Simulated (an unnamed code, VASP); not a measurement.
**Two plane-wave programs on SiGe3O8**

```
Si Ge O
1.0
     4.41457   -2.85290    0.00000
     4.41457    2.85290    0.00000
    -0.01582    0.00000    4.42958
Si Ge O
1 3 8
Direct
  0.00000 0.00000 0.00000
  0.50000 0.50000 0.00000
  0.50000 0.00000 0.50000
  0.00000 0.50000 0.50000
  0.84785 0.84785 0.70681
  0.35094 0.35094 0.68523
  0.64906 0.64906 0.31477
  0.15215 0.15215 0.29319
  0.33170 0.85723 0.81232
  0.85723 0.33170 0.81232
  0.66830 0.14277 0.18768
  0.14277 0.66830 0.18768
```

Alike in both runs: functional PBE; k mesh 6 × 6 × 6; occupations gaussian, width 0.02 eV; no spin polarisation.

The unnamed code relaxed the structure, and its values are those at the end. VASP's run is a single point on that final structure, the one shown.

|  | VASP | unnamed code |
| --- | --- | --- |
| version | VASP 6.6.1 | unnamed code |
| potentials or method | VASP PAW PBE potentials, release 64 (Si, Ge_d, O), cutoff 520 eV | scalar-relativistic, plane waves, PAW |
| valence electrons in the cell | 94 | 94 |

The unnamed code gave:

| Item | Value |
| --- | --- |
| gap on the k mesh at the Fermi level (eV) | 1.91 |
| least direct gap on the mesh (eV) | 1.91 |
| pressure (GPa) | 0.0 |
| rms of the force components (eV/Å) | 0.002 |

Task: Which values does VASP return?

Result: gap on the k mesh at the Fermi level (eV): 1.90; least direct gap on the mesh (eV): 1.90; pressure (GPa): 0.2; rms of the force components (eV/Å): 0.009.

How long it took:

- unnamed code: 70 s of wall time on 1 thread of an Arm Neoverse V1, started by `dft run input.yaml --threads 1 --pin off --max-ram 2560MiB --backend cpu --events-out ev --progress --plain --runs-dir out`.

Each run was timed once on a host shared with other jobs, which can slow it. The unnamed code's time covers its whole relaxation, of 2 steps. The unnamed code was a development build.
